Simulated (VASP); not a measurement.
# Li2H (Pmmn) in VASP: notebook, part 2 of 2

VASP 6.6.1. The steps go on from the part before.

### 4 Relaxation of cell and atoms, PBE

INCAR reads:

```
SYSTEM = Li2H
PREC     = Accurate       ! precision mode
ENCUT    = 600            ! plane-wave cutoff, eV
EDIFF    = 1E-6           ! SCF threshold, eV
ISMEAR   = 0              ! smearing method
SIGMA    = 0.1            ! smearing width, eV
LREAL    = .False.        ! projectors in reciprocal space
LASPH    = .True.         ! aspherical terms in the spheres
NELM     = 60             ! most SCF steps
ALGO     = Normal         ! electronic algorithm
ISIF     = 3              ! what is computed and relaxed
LWAVE    = .False.        ! write WAVECAR
LCHARG   = .False.        ! write CHGCAR
GGA      = PE             ! functional
IBRION   = 2              ! ionic algorithm
NSW      = 100            ! ionic steps
EDIFFG   = -0.01          ! ionic threshold
```

KPOINTS reads:

```
Automatic mesh
0
Gamma
  14 10 6
  0 0 0
```

POSCAR reads:

```
Li2H
1.0
    2.8356783591      0.0000000000      0.0000000000
    0.0000000000      4.1542273734      0.0000000000
    0.0000000000      0.0000000000      5.9881061380
Li H
4 2
Direct
    0.5000000000      0.0000000000      0.3940519421
    0.0000000000      0.5000000000      0.1473092313
    0.5000000000      0.0000000000      0.8526907687
    0.0000000000      0.5000000000      0.6059480579
    0.5000000000      0.5000000000      0.3906119803
    0.0000000000      0.0000000000      0.6093880197
```

Potentials or basis: VASP PAW PBE potentials, release 64 (Li_sv, H).

On the command line:

```console
cat potpaw_PBE.64/Li_sv/POTCAR potpaw_PBE.64/H/POTCAR > POTCAR
mpirun -np 1 vasp_std > vasp.out
```

OUTCAR:

```text
SYSTEM = Li2H
   PREC = Accurate
   ENCUT = 600
   EDIFF = 1E-6
   ISMEAR = 0
   LREAL = .False.
   LASPH = .True.
   NELM = 60
   ISIF = 3
   GGA = PE
   IBRION = 2
   NSW = 100
   EDIFFG = -0.01

 ion  position               nearest neighbor table
   1  0.500  0.000  0.394-
   2  0.000  0.500  0.147-
   3  0.500  0.000  0.853-
   4  0.000  0.500  0.606-
   5  0.500  0.500  0.391-
   6  0.000  0.000  0.609-

  LATTYP: Found a simple orthorhombic cell.
 ALAT       =     2.8356783591
 B/A-ratio  =     1.4649853923
 C/A-ratio  =     2.1117014625

  Lattice vectors:

 A1 = (   2.8356783591,   0.0000000000,   0.0000000000)
 A2 = (   0.0000000000,   4.1542273734,   0.0000000000)
 A3 = (   0.0000000000,   0.0000000000,   5.9881061380)

[... 284 lines left out ...]
  band No.  band energies     occupation
      1     -44.9908      2.00000
      2     -44.9543      2.00000
      3     -44.9163      2.00000
      4     -44.9084      2.00000
      5      -5.3029      2.00000
      6      -2.6105      2.00000
      7      -0.2723      2.00000
      8       2.4280      0.00000
      9       3.2329      0.00000
     10       6.7014      0.00000
     11       6.9084      0.00000
[... 309 lines left out ...]
 k-point    24 :       0.5000    0.2000    0.0000
  band No.  band energies     occupation
      1     -44.9549      2.00000
      2     -44.9549      2.00000
      3     -44.8989      2.00000
      4     -44.8989      2.00000
      5      -2.5976      2.00000
      6      -2.5976      2.00000
      7       3.0653      0.00000
      8       3.0653      0.00000
      9       3.9057      0.00000
     10       3.9057      0.00000
     11       6.0532      0.00000

 [... further k-points ...]

------------------------ aborting loop because EDIFF is reached ----------------------------------------

  FORCE on cell =-STRESS in cart. coord.  units (eV):
  Direction    XX          YY          ZZ          XY          YZ          ZX
  --------------------------------------------------------------------------------------
  -------------------------------------------------------------------------------------
  Total       -0.0135624      0.0250937     -0.0194518      0.0000000      0.0000000      0.0000000
  in kB       -0.3099227      0.5734308     -0.4445051      0.0000000      0.0000000      0.0000000
  external PRESSURE =      -0.0603324 kB  Pullay stress =       0.0000000 kB
[... 21 lines left out ...]
  FREE ENERGIE OF THE ION-ELECTRON SYSTEM (eV)
  ---------------------------------------------------
  free  energy   TOTEN  =       -15.8423619196 eV

  energy  without entropy=      -15.8386170608  energy(sigma->0) =      -15.84048949

 reached required accuracy - stopping structural energy minimisation
```

OSZICAR:

```text
N       E                     dE             d eps       ncg     rms          rms(c)
DAV:   1     0.446628152101E+02    0.44663E+02   -0.74056E+03  4224   0.141E+03
DAV:   2    -0.347997327613E+01   -0.48143E+02   -0.46721E+02  4521   0.252E+02
[... 17 lines left out ...]
       N       E                     dE             d eps       ncg     rms          rms(c)
DAV:   1    -0.158421517142E+02   -0.12745E-03   -0.75399E-02  4245   0.342E+00    0.180E-01
DAV:   2    -0.158424433078E+02   -0.29159E-03   -0.35388E-03  6412   0.559E-01    0.142E-01
DAV:   3    -0.158423662563E+02    0.77052E-04   -0.23149E-04  7267   0.137E-01    0.341E-02
DAV:   4    -0.158423630471E+02    0.32092E-05   -0.26873E-05  5180   0.618E-02    0.875E-03
DAV:   5    -0.158423618408E+02    0.12064E-05   -0.48001E-06  5633   0.186E-02    0.860E-04
DAV:   6    -0.158423619196E+02   -0.78788E-07   -0.43560E-07  2622   0.880E-03
   3 F= -.15842362E+02 E0= -.15840489E+02  d E =-.559721E-03
```

CONTCAR:

```text
Li2H
   1.00000000000000
     2.8205369362669557    0.0000000000000000    0.0000000000000000
     0.0000000000000000    4.1529320656121405    0.0000000000000000
     0.0000000000000000    0.0000000000000000    5.9855935291389217
  Li              H
     4     2
Direct
     0.5000000000000000    0.0000000000000000    0.3936257029711279
     0.0000000000000000    0.5000000000000000    0.1470453377661580
     0.5000000000000000    0.0000000000000000    0.8529546622338420
     0.0000000000000000    0.5000000000000000    0.6063742970288721
     0.5000000000000000    0.5000000000000000    0.3905264253916680
     0.0000000000000000    0.0000000000000000    0.6094735746083321

  0.00000000E+00  0.00000000E+00  0.00000000E+00
  0.00000000E+00  0.00000000E+00  0.00000000E+00
  0.00000000E+00  0.00000000E+00  0.00000000E+00
  0.00000000E+00  0.00000000E+00  0.00000000E+00
  0.00000000E+00  0.00000000E+00  0.00000000E+00
  0.00000000E+00  0.00000000E+00  0.00000000E+00
```

Wall time 2.5 min (1 thread of AMD EPYC 9R45 (Zen 5), shared host); peak memory 0.27 GiB.

Results:

| Item | Value |
| --- | --- |
| Free energy | -15.8424 eV |
| Relaxed volume | 11.69 Å³/atom |
| Relaxed cell | a = 2.821 Å, b = 4.153 Å, c = 5.986 Å, α = 90.00°, β = 90.00°, γ = 90.00° |
| Space group after relaxing (to 0.1 Å) | Pmmn (No. 59) |
| Energy gained by relaxing | 0.1 meV/atom |
| Ionic steps | 3 |
| Pressure after relaxing | 0.0 GPa |
| Largest force after relaxing | 0.008 eV/Å |
| Band gap on the k mesh | zero (bands 7 and 8 overlap by 4.25 eV) |

Forces on the atoms (eV/Å):
```
Li   0.000  0.000 -0.008
Li   0.000  0.000 -0.002
Li   0.000  0.000  0.002
Li   0.000  0.000  0.008
H    0.000  0.000 -0.007
H    0.000  0.000  0.007
```

Stress tensor (GPa, compression positive):
```
-0.03  0.00  0.00
 0.00  0.06  0.00
 0.00  0.00 -0.04
```

The path:
```csv
step,energy change (eV),largest force (eV/Å),pressure (GPa),volume (Å³)
1,0.0000,0.0132,-0.14,70.54
2,-0.0002,0.0119,-0.11,70.43
3,-0.0006,0.0080,-0.01,70.11
```

Final structure:
```
Li H
1.0
     2.82054    0.00000    0.00000
     0.00000    4.15293    0.00000
     0.00000    0.00000    5.98559
Li H
4 2
Direct
  0.50000 0.00000 0.39363
  0.00000 0.50000 0.14705
  0.50000 0.00000 0.85295
  0.00000 0.50000 0.60637
  0.50000 0.50000 0.39053
  0.00000 0.00000 0.60947
```

Levels at points of the mesh, in eV from the Fermi level:
```
           k point  band 4  band 5  band 6  band 7  band 8  band 9  band 10  band 11
(0.00, 0.00, 0.00)  -46.49   -6.89   -4.20   -1.86    0.84    1.65     5.11     5.32
(0.50, 0.00, 0.00)  -46.49   -4.18   -4.18    1.16    1.16    2.29     2.29     5.45
(0.00, 0.50, 0.00)  -46.50   -5.77   -5.77   -1.19   -1.19    2.60     2.60     8.79
(0.50, 0.50, 0.00)  -46.49   -4.18   -4.18    2.69    2.69    2.74     2.74     3.17
(0.00, 0.00, 0.50)  -46.49   -6.81   -4.59   -1.35    1.37    2.37     2.68     4.89
(0.50, 0.00, 0.50)  -46.49   -4.12   -4.12    0.20    0.20    3.94     3.94     5.93
(0.00, 0.50, 0.50)  -46.50   -5.73   -5.73   -1.55   -1.55    4.59     4.59     5.79
(0.50, 0.50, 0.50)  -46.49   -4.12   -4.12    1.12    1.12    2.76     2.76     3.72
```

Caveat: the cutoff is under 1.25 times the usual one of these potentials, so pressure, stress and relaxed cells hold a basis-set (Pulay) error.

### 5 The runs side by side

```csv
task,cell,k mesh,cutoff (eV),gap on the mesh (eV),largest force (eV/Å)
single point,"a = 2.836, b = 4.154, c = 5.988 Å, 6 atoms, atomic positions A",6 × 4 × 4,520,none,0.03
single point,"a = 2.823, b = 4.177, c = 5.985 Å, 6 atoms, atomic positions B",14 × 10 × 6,520,none,0.01
relaxation of cell and atoms,"relaxed from a = 2.836, b = 4.154, c = 5.988 Å, 6 atoms, atomic positions A",14 × 10 × 6,600,none,0.01
```

Alike in all rows: level PBE; potentials or basis VASP PAW PBE potentials, release 64 (Li_sv, H); no spin polarisation; smearing gaussian 0.1 eV.

Caveats: some runs use coarse meshes; the cutoff is under 1.25 times the usual one of these potentials, so pressure, stress and relaxed cells hold a basis-set (Pulay) error.

Total energies depend on the potentials used, so only differences within one code and one set of settings carry meaning.
